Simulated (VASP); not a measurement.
# Ti (Fm-3m) in VASP: further runs

Runs on Ti. Level: PBE. Tasks: single point.

Program: VASP 6.6.1. These are calculated values, not measurements. Logs are shortened: lines on timing, memory, paths and dates and some standing lists are left out, and cuts for length are marked.

## Step 1: The cell of the first run

The structure is cubic, space group Fm-3m (No. 225). The conventional cell has a = 4.056 Å, b = 4.056 Å, c = 4.056 Å, α = 90.00°, β = 90.00°, γ = 90.00°. Ti (site symmetry m-3m) has 12 Ti at 2.87 Å within 3.8 Å.

This isn't the form of Ti at room conditions, which is hcp.

## Step 2: Single point, PBE, collinear spin (16.68 Å³/atom)

INCAR

```
PREC = Accurate
ENCUT = 520
EDIFF = 1E-6
ISMEAR = -1
SIGMA = 0.05
LREAL = False
LASPH = True
NELM = 150
ALGO = Normal
ISIF = 2
LWAVE = False
LCHARG = True
ISPIN = 2
MAGMOM = 1
LORBIT = 11
LMAXMIX = 4
GGA = PE
LELF = True
LVHAR = True
NBANDS = 16
```

KPOINTS

```
Automatic mesh
0
Gamma
  15 15 15
```

POSCAR

```
Ti
1.0
    0.0000000000      2.0280969529      2.0280969529
    2.0280969529      0.0000000000      2.0280969529
    2.0280969529      2.0280969529      0.0000000000
Ti
1
Direct
    0.0000000000      0.0000000000      0.0000000000
```

Potentials or basis: VASP PAW PBE potentials, release 64 (Ti_sv).

The run is started by

```console
$ cat potpaw_PBE.64/Ti_sv/POTCAR > POTCAR
$ mpirun -np 1 vasp_std > vasp.out
```

OUTCAR:

```text
PREC = Accurate
   ENCUT = 520
   EDIFF = 1E-6
   ISMEAR = -1
   LREAL = False
   LASPH = True
   NELM = 150
   ISIF = 2
   ISPIN = 2
   LORBIT = 11
   GGA = PE

 ion  position               nearest neighbor table
   1  0.000  0.000  0.000-

  LATTYP: Found a face centered cubic cell.
 ALAT       =     4.0561939058

  Lattice vectors:

 A1 = (   0.0000000000,   2.0280969529,   2.0280969529)
 A2 = (   2.0280969529,   0.0000000000,   2.0280969529)
 A3 = (   2.0280969529,   2.0280969529,   0.0000000000)

Analysis of symmetry for initial positions (statically):
=====================================================================
 Subroutine PRICEL returns:
 Original cell was already a primitive cell.

 Routine SETGRP: Setting up the symmetry group for a
 face centered cubic supercell.

 Subroutine GETGRP returns: Found 48 space group operations
 (whereof 48 operations were pure point group operations)
 out of a pool of 48 trial point group operations.

The static configuration has the point symmetry O_h .

Analysis of symmetry for dynamics (positions and initial velocities):
=====================================================================
 Subroutine PRICEL returns:
 Original cell was already a primitive cell.

 Routine SETGRP: Setting up the symmetry group for a
 face centered cubic supercell.

 Subroutine GETGRP returns: Found 48 space group operations
 (whereof 48 operations were pure point group operations)
 out of a pool of 48 trial point group operations.

The dynamic configuration has the point symmetry O_h .

Analysis of structural, dynamic, and magnetic symmetry:
=====================================================================
 Subroutine PRICEL returns:
 Original cell was already a primitive cell.

 Routine SETGRP: Setting up the symmetry group for a
 face centered cubic supercell.

 Subroutine GETGRP returns: Found 48 space group operations
 (whereof 48 operations were pure point group operations)
 out of a pool of 48 trial point group operations.

The overall configuration has the point symmetry O_h .

 Subroutine INISYM returns: Found 48 space group operations
 (whereof 48 operations are pure point group operations),
 and found     1 'primitive' translations

----------------------------------------------------------------------------------------

                                     Primitive cell

  volume of cell :      16.6838

  direct lattice vectors                    reciprocal lattice vectors
     0.000000000  2.028096953  2.028096953    -0.246536537  0.246536537  0.246536537
     2.028096953  0.000000000  2.028096953     0.246536537 -0.246536537  0.246536537
     2.028096953  2.028096953  0.000000000     0.246536537  0.246536537 -0.246536537

  length of vectors
     2.868162217  2.868162217  2.868162217     0.427013808  0.427013808  0.427013808

  position of ions in fractional coordinates (direct lattice)
     0.000000000  0.000000000  0.000000000

  ion indices of the primitive-cell ions
   primitive index   ion index
                 1           1

----------------------------------------------------------------------------------------

 KPOINTS: Automatic mesh

Automatic generation of k-mesh.
 Grid dimensions read from file:
 generate k-points for:   15   15   15

 Generating k-lattice:

  Cartesian coordinates                     Fractional coordinates (reciprocal lattice)
    -0.016435769  0.016435769  0.016435769     0.066666667  0.000000000  0.000000000
     0.016435769 -0.016435769  0.016435769     0.000000000  0.066666667  0.000000000
     0.016435769  0.016435769 -0.016435769     0.000000000  0.000000000  0.066666667

  Length of vectors
     0.028467587  0.028467587  0.028467587

  Shift w.r.t. Gamma in fractional coordinates (k-lattice)
     0.000000000  0.000000000  0.000000000

 Subroutine IBZKPT returns following result:
 ===========================================

 Found    120 irreducible k-points:

 Following reciprocal coordinates:
            Coordinates               Weight
  0.000000  0.000000  0.000000      1.000000
  0.066667  0.000000  0.000000      8.000000
  0.133333  0.000000  0.000000      8.000000
  0.200000  0.000000  0.000000      8.000000
  0.266667  0.000000  0.000000      8.000000
  0.333333  0.000000  0.000000      8.000000
[... 16 lines left out ...]
  0.133333  0.133333  0.000000      6.000000
  0.200000  0.133333  0.000000     24.000000
 [... further k-points ...]
   k-points           NKPTS =    120   k-points in BZ     NKDIM =    120   number of bands    NBANDS=     16
   number of dos      NEDOS =    301   number of ions     NIONS =      1
   total plane-waves  NPLWV =  13824
   dimension x,y,z NGX =    24 NGY =   24 NGZ =   24
   dimension x,y,z NGXF=    48 NGYF=   48 NGZF=   48
   ions per type =               1
   NGX,Y,Z   is equivalent  to a cutoff of  13.91, 13.91, 13.91 a.u.
   NGXF,Y,Z  is equivalent  to a cutoff of  27.82, 27.82, 27.82 a.u.
 SYSTEM =  unknown system
   PREC   = accura    normal or accurate (medium, high low for compatibility)
   ISTART =      0    job   : 0-new  1-cont  2-samecut
   ICHARG =      2    charge: 1-file 2-atom 10-const
   ISPIN  =      2    spin polarized calculation?
   LNONCOLLINEAR =      F non collinear calculations
   LSORBIT =      F    spin-orbit coupling
   LASPH  =      T    aspherical Exc in radial PAW
   ENCUT  =  520.0 eV  38.22 Ry    6.18 a.u.   5.33  5.33  5.33*2*pi/ulx,y,z
   NELM   =    150;   NELMIN=  2; NELMDL= -5     # of ELM steps
   EDIFF  = 0.1E-05   stopping-criterion for ELM
   LREAL  =      F    real-space projection
   EDIFFG = 0.1E-04   stopping-criterion for IOM
   NSW    =      0    number of steps for IOM
   IBRION =     -1    ionic relax: 0-MD 1-quasi-New 2-CG
   NFREE  =      0    steps in history (QN), initial steepest desc. (CG)
   ISIF   =      2    stress and relaxation
   ISYM   =      2    0-nonsym 1-usesym 2-fastsym
   POTIM  = 0.5000    time-step for ionic-motion
   TEBEG  =    0.0;   TEEND  =   0.0 temperature during run
   PSTRESS=    0.0 pullay stress
   NELECT =      12.0000    total number of electrons
   NUPDOWN=      -1.0000    fix difference up-down
   EMIN   =  10.00;   EMAX   =-10.00  energy-range for DOS
   EFERMI =   0.00;   METHOD = LEGACY
   ISMEAR =    -1;   SIGMA  =   0.05  broadening in eV -4-tet -1-fermi 0-gaus
   EFERMI_NEDOS =   21; number of points for ismear=-14 and -15
   IALGO  =     38    algorithm
   IMIX   =      4    mixing-type and parameters
     AMIX     =   0.40;   BMIX     =  1.00
     AMIX_MAG =   1.60;   BMIX_MAG =  1.00
  volume/ion in A,a.u.               =      16.68       112.59
  Fermi-wavevector in a.u.,A,eV,Ry     =   1.466797  2.771843 29.272826  2.151492
  Thomas-Fermi vector in A             =   2.582491
   LORBIT       =     11    0 simple, 1 ext, 2 COOP (PROOUT), +10 PAW based schemes
   GGA     = PE    functional components
   LHFCALC =     F    Hartree Fock is set to
   AEXX    =    0.0000 exact exchange contribution
   IVDW    =     0    specifies the selected vdW correction
   LEPSILON=     F    determine dielectric tensor
   LRPA    =     F    only Hartree local field effects (RPA)
 spin polarized calculation
  energy-cutoff  :      520.00
  volume of cell :       16.68
 maximum number of plane-waves:       463
 NGX is ok and might be reduce to    24

 number of electron      12.0000001 magnetization      -0.0038698

 number of electron      12.0000001 magnetization       0.0003027

 Free energy of the ion-electron system (eV)
  ---------------------------------------------------
  ext. energy  EPLUGINS =         0.00000000
  ---------------------------------------------------
  free energy    TOTEN  =        -7.77597711 eV

  energy without entropy =       -7.76235983  energy(sigma->0) =       -7.76916847

 E-fermi :   8.6567     XC(G=0): -11.6897

 val. band max:        8.6492652661   @ k =   0.2667   0.0667   0.0000
 cond. band min:       8.6669635344   @ k =   0.3333   0.0000   0.0000
 fundamental gap:      0.0176982684
 Fermi energy:         8.6566501243

 spin component 1

 k-point     1 :       0.0000    0.0000    0.0000
  band No.  band energies     occupation
      1     -47.9928      1.00000
      2     -23.8027      1.00000
      3     -23.8027      1.00000
      4     -23.8027      1.00000
      5       2.4629      1.00000
      6       9.5509      0.00000
[... 8 lines left out ...]
     15      32.6629      0.00000
     16      34.0597      0.00000

 k-point     2 :       0.0667    0.0000    0.0000
  band No.  band energies     occupation
      1     -47.9867      1.00000
      2     -23.8368      1.00000
      3     -23.8069      1.00000
      4     -23.8069      1.00000
      5       2.6125      1.00000
      6       9.4571      0.00000
[... 8 lines left out ...]
     15      33.1335      0.00000
     16      33.9927      0.00000

 k-point     3 :       0.1333    0.0000    0.0000
  band No.  band energies     occupation
      1     -47.9693      1.00000
      2     -23.9328      1.00000
      3     -23.8188      1.00000
      4     -23.8188      1.00000
      5       3.0453      1.00000
      6       9.2127      0.00001
[... 8 lines left out ...]
     15      32.5739      0.00000
     16      33.6992      0.00000
[... 362 lines left out ...]
 k-point    23 :       0.1333    0.1333    0.0000
  band No.  band energies     occupation
      1     -47.9615      1.00000
      2     -23.9294      1.00000
      3     -23.8471      1.00000
      4     -23.8471      1.00000
      5       3.2341      1.00000
      6       8.9922      0.00122
[... 8 lines left out ...]
     15      34.0747      0.00000
     16      34.0747      0.00000

 k-point    24 :       0.2000    0.1333    0.0000
  band No.  band energies     occupation
      1     -47.9424      1.00000
      2     -24.0201      1.00000
      3     -23.8696      1.00000
      4     -23.8636      1.00000
      5       3.7233      1.00000
      6       8.7222      0.21240
[... 8 lines left out ...]
     15      33.6817      0.00000
     16      34.2641      0.00000

 [... further k-points ...]

 spin component 2

 k-point     1 :       0.0000    0.0000    0.0000
  band No.  band energies     occupation
      1     -47.9925      1.00000
      2     -23.8024      1.00000
      3     -23.8024      1.00000
      4     -23.8024      1.00000
      5       2.4634      1.00000
      6       9.5511      0.00000
[... 8 lines left out ...]
     15      32.6634      0.00000
     16      34.0599      0.00000

 k-point     2 :       0.0667    0.0000    0.0000
  band No.  band energies     occupation
      1     -47.9864      1.00000
      2     -23.8366      1.00000
      3     -23.8067      1.00000
      4     -23.8067      1.00000
      5       2.6129      1.00000
      6       9.4573      0.00000
[... 8 lines left out ...]
     15      33.1338      0.00000
     16      33.9928      0.00000

 k-point     3 :       0.1333    0.0000    0.0000
  band No.  band energies     occupation
      1     -47.9690      1.00000
      2     -23.9326      1.00000
      3     -23.8186      1.00000
      4     -23.8186      1.00000
      5       3.0458      1.00000
      6       9.2129      0.00001
[... 8 lines left out ...]
     15      32.5742      0.00000
     16      33.6993      0.00000
[... 362 lines left out ...]
 k-point    23 :       0.1333    0.1333    0.0000
  band No.  band energies     occupation
      1     -47.9612      1.00000
      2     -23.9292      1.00000
      3     -23.8469      1.00000
      4     -23.8469      1.00000
      5       3.2346      1.00000
      6       8.9924      0.00121
[... 8 lines left out ...]
     15      34.0748      0.00000
     16      34.0748      0.00000

 k-point    24 :       0.2000    0.1333    0.0000
  band No.  band energies     occupation
      1     -47.9421      1.00000
      2     -24.0198      1.00000
      3     -23.8694      1.00000
      4     -23.8634      1.00000
      5       3.7237      1.00000
      6       8.7224      0.21159
[... 8 lines left out ...]
     15      33.6819      0.00000
     16      34.2642      0.00000

 [... further k-points ...]

------------------------ aborting loop because EDIFF is reached ----------------------------------------

  FORCE on cell =-STRESS in cart. coord.  units (eV):
  Direction    XX          YY          ZZ          XY          YZ          ZX
  --------------------------------------------------------------------------------------
  -------------------------------------------------------------------------------------
  Total        0.4712605      0.4712605      0.4712605     -0.0000000      0.0000000      0.0000000
  in kB       45.2559302     45.2559302     45.2559302     -0.0000000      0.0000000      0.0000000
  external PRESSURE =      45.2559302 kB  Pullay stress =       0.0000000 kB

 VOLUME and BASIS-vectors are now :
 -----------------------------------------------------------------------------
  energy-cutoff  :      520.00
  volume of cell :       16.68
      direct lattice vectors                 reciprocal lattice vectors
     0.000000000  2.028096953  2.028096953    -0.246536537  0.246536537  0.246536537
     2.028096953  0.000000000  2.028096953     0.246536537 -0.246536537  0.246536537
     2.028096953  2.028096953  0.000000000     0.246536537  0.246536537 -0.246536537

 POSITION                                       TOTAL-FORCE (eV/Angst)
 -----------------------------------------------------------------------------------
      0.00000      0.00000      0.00000         0.000000      0.000000      0.000000
 -----------------------------------------------------------------------------------
    total drift:                               -0.000000      0.000000      0.000000

  FREE ENERGIE OF THE ION-ELECTRON SYSTEM (eV)
  ---------------------------------------------------
  free  energy   TOTEN  =        -7.7759771057 eV

  energy  without entropy=       -7.7623598254  energy(sigma->0) =       -7.76916847

 total charge

# of ion       s       p       d       tot
------------------------------------------
    1        2.255   6.127   1.922  10.303

 magnetization (x)

# of ion       s       p       d       tot
------------------------------------------
    1        0.000   0.000   0.000   0.000
```

It took 59 s on 1 thread of Intel Xeon Platinum 8259CL at 2.50GHz (Skylake/Cascade Lake), shared host; peak memory 0.18 GiB.

Results:

```yaml
Free_energy: -7.7760 eV
Pressure: 4.5 GPa
Band_gap_on_the_k_mesh: zero (filled and empty bands overlap)
Net_moment: 0.00 μB per cell
Valence_electrons_inside_the_program's_atomic_spheres: Ti 10.30
```

Caveat: the cell stands under pressure.

## Step 3: Single point, PBE, collinear spin

This run uses another cell than the first one, of 17.38 Å³/atom.

INCAR

```
PREC = Accurate
ENCUT = 520
EDIFF = 1E-6
ISMEAR = -1
SIGMA = 0.05
LREAL = F
LASPH = T
NELM = 150
ALGO = Normal
ISIF = 2
LWAVE = F
LCHARG = F
ISPIN = 2
MAGMOM = 1
LORBIT = 11
LMAXMIX = 4
GGA = PE
NBANDS = 16
```

KPOINTS

```
Automatic mesh
0
Gamma
  22 22 22
```

POSCAR

```
Ti
1.0
    0.0000000000      2.0558825557      2.0558825557
    2.0558825557      0.0000000000      2.0558825557
    2.0558825557      2.0558825557      0.0000000000
Ti
1
Direct
    0.0000000000      0.0000000000      0.0000000000
```

Potentials or basis: VASP PAW PBE potentials, release 64 (Ti_sv).

The run is started by

```console
$ cat potpaw_PBE.64/Ti_sv/POTCAR > POTCAR
$ mpirun -np 1 vasp_std > vasp.out
```

Wall time 2.2 min (1 thread of Intel Xeon Platinum 8259CL at 2.50GHz (Skylake/Cascade Lake), shared host); peak memory 0.25 GiB.

The run converged. Its results:

* Free energy: -7.7850 eV
* Pressure: -0.2 GPa
* Band gap on the k mesh: zero (filled and empty bands overlap)
* Net moment: 0.00 μB per cell
* Valence electrons inside the program's atomic spheres: Ti 10.25

Levels at points of the mesh, in eV from the Fermi level:
Spin up:
```csv
k point,band 4,band 5,band 6,band 7,band 8,band 9
"(0.00, 0.00, 0.00)",-32.57,-6.09,0.87,0.87,0.87,2.50
"(0.50, 0.00, 0.00)",-32.66,-2.58,0.63,0.76,0.76,3.57
"(0.50, 0.50, 0.00)",-32.81,-2.57,-1.70,2.84,3.56,3.84
```
Spin down:
| k point | band 4 | band 5 | band 6 | band 7 | band 8 | band 9 |
| --- | --- | --- | --- | --- | --- | --- |
| (0.00, 0.00, 0.00) | -32.57 | -6.09 | 0.88 | 0.88 | 0.88 | 2.50 |
| (0.50, 0.00, 0.00) | -32.66 | -2.58 | 0.63 | 0.76 | 0.76 | 3.57 |
| (0.50, 0.50, 0.00) | -32.81 | -2.57 | -1.70 | 2.84 | 3.56 | 3.84 |
